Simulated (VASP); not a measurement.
# KPt (P-6m2) in VASP: a series of runs

KPt is run at these levels: r2SCAN; tasks: single point.

All numbers are computed with VASP 6.6.1; they aren't measurements. Logs are shortened: lines on timing, memory, paths and dates and some standing lists are left out, and cuts for length are marked.

## 1. The cell of the first run

It takes space group P-6m2 (No. 187, hexagonal). The conventional cell has a = 2.738 Å, b = 2.738 Å, c = 4.923 Å, α = 90.00°, β = 90.00°, γ = 120.00°. Within 3.6 Å of Pt (site symmetry -6m2) lie 6 Pt at 2.74 Å and 6 K at 2.93 Å. K (site symmetry -6m2) has 6 K at 2.74 Å and 6 Pt at 2.93 Å within 3.6 Å.

## 2. Single point, r2SCAN

POSCAR reads:

```
KPt
1.0
    2.7382360383      0.0000000000      0.0000000000
   -1.3691180191      2.3713819707      0.0000000000
    0.0000000000      0.0000000000      4.9230006081
Pt K
1 1
Direct
    0.6666666667      0.3333333333      0.0000000000
    0.0000000000      0.0000000000      0.5000000000
```

INCAR.step1 reads:

```
SYSTEM = KPt
  PREC = Accurate
  ENCUT = 520
  ISMEAR = -1
  SIGMA = 0.05
  LREAL = .False.
  LASPH = .True.
  NELM = 80
  NBANDS = 16
  GGA = PE
  ALGO = Normal
  EDIFF = 1E-4
  LWAVE = .True.
  LCHARG = .False.
```

INCAR.step2 reads:

```
SYSTEM = KPt
  PREC = Accurate
  ENCUT = 520
  EDIFF = 1E-6
  ISMEAR = -1
  SIGMA = 0.05
  LREAL = .False.
  LASPH = .True.
  NELM = 80
  ALGO = Normal
  ISIF = 2
  LWAVE = .False.
  LCHARG = .True.
  METAGGA = R2SCAN
  LMIXTAU = .True.
  LELF = .True.
  LVHAR = .True.
  NBANDS = 16
  ISTART = 1
```

KPOINTS reads:

```
Automatic mesh
0
Gamma
  10 10 5
  0 0 0
```

Potentials or basis: VASP PAW PBE potentials, release 64 (Pt, K_sv).

Run with:

```sh
$ cat potpaw_PBE.64/Pt/POTCAR potpaw_PBE.64/K_sv/POTCAR > POTCAR
$ cp INCAR.step1 INCAR
$ mpirun -np 1 vasp_std > vasp.out
$ cp INCAR.step2 INCAR
$ mpirun -np 1 vasp_std > vasp.out
```

OUTCAR:

```text
SYSTEM = KPt
   PREC = Accurate
   ENCUT = 520
   EDIFF = 1E-6
   ISMEAR = -1
   LREAL = .False.
   LASPH = .True.
   NELM = 80
   ISIF = 2
   METAGGA = R2SCAN
   ISTART = 1

 ion  position               nearest neighbor table
   1  0.667  0.333  0.000-   2 2.93   2 2.93   2 2.93   2 2.93   2 2.93   2 2.93
   2  0.000  0.000  0.500-   1 2.93   1 2.93   1 2.93   1 2.93   1 2.93   1 2.93

  LATTYP: Found a hexagonal cell.
 ALAT       =     2.7382360383
 C/A-ratio  =     1.7978729880

  Lattice vectors:

 A1 = (   2.7382360383,   0.0000000000,   0.0000000000)
 A2 = (  -1.3691180191,   2.3713819707,   0.0000000000)
 A3 = (   0.0000000000,   0.0000000000,   4.9230006081)

Analysis of symmetry for initial positions (statically):
=====================================================================
 Subroutine PRICEL returns:
 Original cell was already a primitive cell.

 Routine SETGRP: Setting up the symmetry group for a
 hexagonal supercell.

 Subroutine GETGRP returns: Found 12 space group operations
 (whereof 12 operations were pure point group operations)
 out of a pool of 24 trial point group operations.

The static configuration has the point symmetry D_3h.

Analysis of symmetry for dynamics (positions and initial velocities):
=====================================================================
 Subroutine PRICEL returns:
 Original cell was already a primitive cell.

 Routine SETGRP: Setting up the symmetry group for a
 hexagonal supercell.

 Subroutine GETGRP returns: Found 12 space group operations
 (whereof 12 operations were pure point group operations)
 out of a pool of 24 trial point group operations.

The dynamic configuration has the point symmetry D_3h.

 Subroutine INISYM returns: Found 12 space group operations
 (whereof 12 operations are pure point group operations),
 and found     1 'primitive' translations

----------------------------------------------------------------------------------------

                                     Primitive cell

  volume of cell :      31.9670

  direct lattice vectors                    reciprocal lattice vectors
     2.738236038  0.000000000  0.000000000     0.365198612  0.210847517  0.000000000
    -1.369118019  2.371381971  0.000000000     0.000000000  0.421695034  0.000000000
     0.000000000  0.000000000  4.923000608     0.000000000  0.000000000  0.203128149

  length of vectors
     2.738236038  2.738236038  4.923000608     0.421695034  0.421695034  0.203128149

  position of ions in fractional coordinates (direct lattice)
     0.666666667  0.333333333  0.000000000
     0.000000000  0.000000000  0.500000000

  ion indices of the primitive-cell ions
   primitive index   ion index
                 1           1
                 2           2

----------------------------------------------------------------------------------------

 KPOINTS: Automatic mesh

Automatic generation of k-mesh.
 Grid dimensions read from file:
 generate k-points for:   10   10    5

 Generating k-lattice:

  Cartesian coordinates                     Fractional coordinates (reciprocal lattice)
     0.036519861  0.021084752  0.000000000     0.100000000  0.000000000  0.000000000
     0.000000000  0.042169503  0.000000000     0.000000000  0.100000000  0.000000000
     0.000000000  0.000000000  0.040625630     0.000000000  0.000000000  0.200000000

  Length of vectors
     0.042169503  0.042169503  0.040625630

  Shift w.r.t. Gamma in fractional coordinates (k-lattice)
     0.000000000  0.000000000  0.000000000

 Subroutine IBZKPT returns following result:
 ===========================================

 Found     42 irreducible k-points:

 Following reciprocal coordinates:
            Coordinates               Weight
  0.000000  0.000000  0.000000      1.000000
  0.100000 -0.000000  0.000000      6.000000
  0.200000 -0.000000  0.000000      6.000000
  0.300000  0.000000  0.000000      6.000000
  0.400000  0.000000  0.000000      6.000000
  0.500000  0.000000  0.000000      3.000000
[... 16 lines left out ...]
  0.300000  0.100000  0.200000     24.000000
  0.400000  0.100000  0.200000     24.000000
 [... further k-points ...]
   k-points           NKPTS =     42   k-points in BZ     NKDIM =     42   number of bands    NBANDS=     16
   number of dos      NEDOS =    301   number of ions     NIONS =      2
   total plane-waves  NPLWV =  16000
   dimension x,y,z NGX =    20 NGY =   20 NGZ =   40
   dimension x,y,z NGXF=    40 NGYF=   40 NGZF=   80
   ions per type =               1   1
   NGX,Y,Z   is equivalent  to a cutoff of  12.14, 12.14, 13.51 a.u.
   NGXF,Y,Z  is equivalent  to a cutoff of  24.29, 24.29, 27.02 a.u.
 SYSTEM =  KPt
   PREC   = accura    normal or accurate (medium, high low for compatibility)
   ISTART =      1    job   : 0-new  1-cont  2-samecut
   ICHARG =      0    charge: 1-file 2-atom 10-const
   ISPIN  =      1    spin polarized calculation?
   LNONCOLLINEAR =      F non collinear calculations
   LSORBIT =      F    spin-orbit coupling
   LASPH  =      T    aspherical Exc in radial PAW
   ENCUT  =  520.0 eV  38.22 Ry    6.18 a.u.   5.09  5.09  9.15*2*pi/ulx,y,z
   NELM   =     80;   NELMIN=  2; NELMDL=  0     # of ELM steps
   EDIFF  = 0.1E-05   stopping-criterion for ELM
   LREAL  =      F    real-space projection
   EDIFFG = 0.1E-04   stopping-criterion for IOM
   NSW    =      0    number of steps for IOM
   IBRION =     -1    ionic relax: 0-MD 1-quasi-New 2-CG
   NFREE  =      0    steps in history (QN), initial steepest desc. (CG)
   ISIF   =      2    stress and relaxation
   ISYM   =      2    0-nonsym 1-usesym 2-fastsym
   POTIM  = 0.5000    time-step for ionic-motion
   TEBEG  =    0.0;   TEEND  =   0.0 temperature during run
   PSTRESS=    0.0 pullay stress
   NELECT =      19.0000    total number of electrons
   NUPDOWN=      -1.0000    fix difference up-down
   EMIN   =  10.00;   EMAX   =-10.00  energy-range for DOS
   EFERMI =   0.00;   METHOD = LEGACY
   ISMEAR =    -1;   SIGMA  =   0.05  broadening in eV -4-tet -1-fermi 0-gaus
   EFERMI_NEDOS =   21; number of points for ismear=-14 and -15
   IALGO  =     38    algorithm
   IMIX   =      4    mixing-type and parameters
     AMIX     =   0.40;   BMIX     =  1.00
     AMIX_MAG =   1.60;   BMIX_MAG =  1.00
  volume/ion in A,a.u.               =      15.98       107.86
  Fermi-wavevector in a.u.,A,eV,Ry     =   1.376444  2.601102 25.777579  1.894599
  Thomas-Fermi vector in A             =   2.501688
   LORBIT       =      0    0 simple, 1 ext, 2 COOP (PROOUT), +10 PAW based schemes
   METAGGA = R2SCAN    functional components
   LHFCALC =     F    Hartree Fock is set to
   AEXX    =    0.0000 exact exchange contribution
   IVDW    =     0    specifies the selected vdW correction
   LEPSILON=     F    determine dielectric tensor
   LRPA    =     F    only Hartree local field effects (RPA)
 non-spin polarized calculation
  energy-cutoff  :      520.00
  volume of cell :       31.97
 maximum number of plane-waves:       871
   NGX = 11   NGY = 11   NGZ = 19

 number of electron      18.9999997 magnetization

 Free energy of the ion-electron system (eV)
  ---------------------------------------------------
  ext. energy  EPLUGINS =         0.00000000
  ---------------------------------------------------
  free energy    TOTEN  =       -56.45573869 eV

  energy without entropy =      -56.44600953  energy(sigma->0) =      -56.45087411

 E-fermi :   8.6436     XC(G=0): -12.8715

 val. band max:        8.6062322587   @ k =   0.5000   0.0000   0.0000
 cond. band min:       8.6474826532   @ k =   0.3000   0.1000   0.4000
 fundamental gap:      0.0412503946
 Fermi energy:         8.6435835092

 k-point     1 :       0.0000    0.0000    0.0000
  band No.  band energies     occupation
      1     -26.4854      2.00000
      2      -8.8976      2.00000
      3      -6.9096      2.00000
      4      -6.9096      2.00000
      5      -0.2133      2.00000
      6       3.8788      2.00000
[... 8 lines left out ...]
     15      18.4810      0.00000
     16      18.4810      0.00000

 k-point     2 :       0.1000   -0.0000    0.0000
  band No.  band energies     occupation
      1     -26.3946      2.00000
      2      -8.8209      2.00000
      3      -7.3502      2.00000
      4      -6.9990      2.00000
      5       0.2101      2.00000
      6       4.0483      2.00000
[... 8 lines left out ...]
     15      18.3196      0.00000
     16      18.3718      0.00000

 k-point     3 :       0.2000   -0.0000    0.0000
  band No.  band energies     occupation
      1     -26.1470      2.00000
      2      -8.6129      2.00000
      3      -8.4136      2.00000
      4      -7.2250      2.00000
      5       1.2955      2.00000
      6       4.2432      2.00000
[... 8 lines left out ...]
     15      18.0977      0.00000
     16      18.5680      0.00000

 k-point     4 :       0.3000    0.0000    0.0000
  band No.  band energies     occupation
      1     -25.8185      2.00000
      2      -9.6092      2.00000
      3      -8.3394      2.00000
      4      -7.4898      2.00000
      5       2.0730      2.00000
      6       4.4240      2.00000
[... 8 lines left out ...]
     15      17.8659      0.00000
     16      19.5718      0.00000

 k-point     5 :       0.4000    0.0000    0.0000
  band No.  band energies     occupation
      1     -25.5312      2.00000
      2     -10.5177      2.00000
      3      -8.1028      2.00000
      4      -7.6938      2.00000
      5       1.9625      2.00000
      6       3.7323      2.00000
[... 8 lines left out ...]
     15      19.9376      0.00000
     16      19.9952      0.00000

 k-point     6 :       0.5000    0.0000    0.0000
  band No.  band energies     occupation
      1     -25.4155      2.00000
      2     -10.8558      2.00000
      3      -8.0082      2.00000
      4      -7.7694      2.00000
      5       1.8457      2.00000
      6       3.4855      2.00000
[... 8 lines left out ...]
     15      19.6539      0.00000
     16      20.9652      0.00000

 k-point     7 :       0.1000    0.1000    0.0000
  band No.  band energies     occupation
      1     -26.2251      2.00000
      2      -8.6783      2.00000
      3      -8.0604      2.00000
      4      -7.1986      2.00000
      5       0.9943      2.00000
      6       4.3255      2.00000
[... 8 lines left out ...]
     15      17.9404      0.00000
     16      18.5980      0.00000

 k-point     8 :       0.2000    0.1000    0.0000
  band No.  band energies     occupation
      1     -25.9356      2.00000
      2      -9.1028      2.00000
      3      -8.4361      2.00000
      4      -7.5370      2.00000
      5       2.1826      2.00000
      6       4.0758      2.00000
[... 8 lines left out ...]
     15      17.4185      0.00000
     16      19.5311      0.00000

 k-point     9 :       0.3000    0.1000    0.0000
  band No.  band energies     occupation
      1     -25.6238      2.00000
      2     -10.0837      2.00000
      3      -8.1776      2.00000
      4      -7.8574      2.00000
      5       2.4267      2.00000
      6       4.0471      2.00000
[... 8 lines left out ...]
     15      18.3898      0.00000
     16      20.5812      0.00000
[... 172 lines left out ...]
 k-point    19 :       0.4000    0.0000    0.2000
  band No.  band energies     occupation
      1     -25.5311      2.00000
      2     -10.5062      2.00000
      3      -8.1025      2.00000
      4      -7.6972      2.00000
      5       1.9638      2.00000
      6       3.5612      2.00000
[... 8 lines left out ...]
     15      18.1466      0.00000
     16      20.1133      0.00000

 k-point    20 :       0.5000    0.0000    0.2000
  band No.  band energies     occupation
      1     -25.4159      2.00000
      2     -10.8439      2.00000
      3      -7.9978      2.00000
      4      -7.7731      2.00000
      5       1.8378      2.00000
      6       3.3399      2.00000
[... 8 lines left out ...]
     15      18.6036      0.00000
     16      20.1403      0.00000

 k-point    21 :       0.1000    0.1000    0.2000
  band No.  band energies     occupation
      1     -26.2222      2.00000
      2      -8.7474      2.00000
      3      -8.0523      2.00000
      4      -7.1998      2.00000
      5       1.2129      2.00000
      6       4.3289      2.00000
[... 8 lines left out ...]
     15      17.4289      0.00000
     16      18.0093      0.00000

 k-point    22 :       0.2000    0.1000    0.2000
  band No.  band energies     occupation
      1     -25.9338      2.00000
      2      -9.0946      2.00000
      3      -8.4730      2.00000
      4      -7.5387      2.00000
      5       2.3124      2.00000
      6       4.0832      2.00000
[... 8 lines left out ...]
     15      17.5395      0.00000
     16      17.9125      0.00000

 k-point    23 :       0.3000    0.1000    0.2000
  band No.  band energies     occupation
      1     -25.6233      2.00000
      2     -10.0731      2.00000
      3      -8.1867      2.00000
      4      -7.8593      2.00000
      5       2.4399      2.00000
      6       3.8823      2.00000
[... 8 lines left out ...]
     15      18.2156      0.00000
     16      18.8123      0.00000

 k-point    24 :       0.4000    0.1000    0.2000
  band No.  band energies     occupation
      1     -25.4184      2.00000
      2     -10.6609      2.00000
      3      -8.0484      2.00000
      4      -7.9989      2.00000
      5       2.2026      2.00000
      6       3.4965      2.00000
[... 8 lines left out ...]
     15      18.6430      0.00000
     16      19.1697      0.00000

 [... further k-points ...]

------------------------ aborting loop because EDIFF is reached ----------------------------------------

  FORCE on cell =-STRESS in cart. coord.  units (eV):
  Direction    XX          YY          ZZ          XY          YZ          ZX
  --------------------------------------------------------------------------------------
  -------------------------------------------------------------------------------------
  Total        6.1792325      6.1792325      6.2719930      0.0000000     -0.0000000     -0.0000000
  in kB      309.7011615    309.7011615    314.3502896      0.0000000     -0.0000000     -0.0000000
  external PRESSURE =     311.2508709 kB  Pullay stress =       0.0000000 kB

 VOLUME and BASIS-vectors are now :
 -----------------------------------------------------------------------------
  energy-cutoff  :      520.00
  volume of cell :       31.97
      direct lattice vectors                 reciprocal lattice vectors
     2.738236038  0.000000000  0.000000000     0.365198612  0.210847517  0.000000000
    -1.369118019  2.371381971  0.000000000     0.000000000  0.421695034  0.000000000
     0.000000000  0.000000000  4.923000608     0.000000000  0.000000000  0.203128149

 POSITION                                       TOTAL-FORCE (eV/Angst)
 -----------------------------------------------------------------------------------
      1.36912      0.79046      0.00000         0.000000      0.000000      0.000000
      0.00000      0.00000      2.46150        -0.000000      0.000000      0.000000
 -----------------------------------------------------------------------------------
    total drift:                               -0.000000      0.000000      0.000000

  FREE ENERGIE OF THE ION-ELECTRON SYSTEM (eV)
  ---------------------------------------------------
  free  energy   TOTEN  =       -56.4557386879 eV

  energy  without entropy=      -56.4460095298  energy(sigma->0) =      -56.45087411
```

Run time: 63 s. Hardware: 1 thread of Intel Xeon 6975P-C, shared host; peak memory 0.16 GiB.

Results:

```yaml
Free_energy: -56.4557 eV
Pressure: 31.1 GPa
Band_gap_on_the_k_mesh: zero (an odd number of electrons rules out a gap without spin polarisation)
```

Caveat: the cell stands under pressure; the PAW data sets were made with another functional, which shifts forces and pressure a little; spin-orbit coupling is left out, which moves the levels of the heavy elements.

## 3. Single point, r2SCAN

This run uses another cell than the first one, of 16.87 Å³/atom.

POSCAR reads:

```
KPt
1.0
    2.7852561299      0.0000000000      0.0000000000
   -1.3926280650      2.4121025646      0.0000000000
    0.0000000000      0.0000000000      5.0208927616
Pt K
1 1
Direct
    0.6666666667      0.3333333333      0.0000000000
    0.0000000000      0.0000000000      0.5000000000
```

INCAR.step1 reads:

```
PREC     = Accurate       # precision mode
ENCUT    = 520            # plane-wave cutoff, eV
ISMEAR   = -1             # smearing method
SIGMA    = 0.05           # smearing width, eV
LREAL    = False          # projectors in reciprocal space
LASPH    = True           # aspherical terms in the spheres
NELM     = 80             # most SCF steps
NBANDS   = 16             # bands
GGA      = PE             # functional
ALGO     = Normal         # electronic algorithm
EDIFF    = 1E-4           # SCF threshold, eV
LWAVE    = True           # write WAVECAR
LCHARG   = False          # write CHGCAR
```

INCAR.step2 reads:

```
PREC     = Accurate       # precision mode
ENCUT    = 520            # plane-wave cutoff, eV
EDIFF    = 1E-7           # SCF threshold, eV
ISMEAR   = -1             # smearing method
SIGMA    = 0.05           # smearing width, eV
LREAL    = False          # projectors in reciprocal space
LASPH    = True           # aspherical terms in the spheres
NELM     = 80             # most SCF steps
ALGO     = Normal         # electronic algorithm
ISIF     = 2              # what is computed and relaxed
LWAVE    = False          # write WAVECAR
LCHARG   = True           # write CHGCAR
METAGGA  = R2SCAN         # meta-GGA
LMIXTAU  = True         
LELF     = True           # ELF
LVHAR    = True         
NBANDS   = 16             # bands
ISTART   = 1
```

KPOINTS reads:

```
regular mesh
0
Gamma
  10 10 5
```

Potentials or basis: VASP PAW PBE potentials, release 64 (Pt, K_sv).

Run with:

```sh
$ cat potpaw_PBE.64/Pt/POTCAR potpaw_PBE.64/K_sv/POTCAR > POTCAR
$ cp INCAR.step1 INCAR
$ mpirun -np 1 vasp_std > vasp.out
$ cp INCAR.step2 INCAR
$ mpirun -np 1 vasp_std > vasp.out
```

Wall time 87 s (1 thread of Intel Xeon 6975P-C, shared host); peak memory 0.19 GiB.

It converged, with:

- Free energy: -56.7400 eV
- Pressure: 20.8 GPa
- Band gap on the k mesh: zero (an odd number of electrons rules out a gap without spin polarisation)

Stress tensor (GPa, compression positive):
```
20.66  0.00  0.00
 0.00 20.66  0.00
 0.00  0.00 21.02
```

Levels at points of the mesh, in eV from the Fermi level:
| k point | band 8 | band 9 | band 10 | band 11 | band 12 | band 13 |
| --- | --- | --- | --- | --- | --- | --- |
| (0.00, 0.00, 0.00) | -3.43 | -1.49 | -1.49 | 1.91 | 2.20 | 5.54 |
| (0.50, 0.00, 0.00) | -2.29 | 0.07 | 0.21 | 1.25 | 1.90 | 4.95 |

Caveat: the cell stands under pressure; the PAW data sets were made with another functional, which shifts forces and pressure a little; spin-orbit coupling is left out, which moves the levels of the heavy elements.

[end of part 1 of 2]

The gap in the log of VASP goes by the Fermi energy; the results here count the filled bands.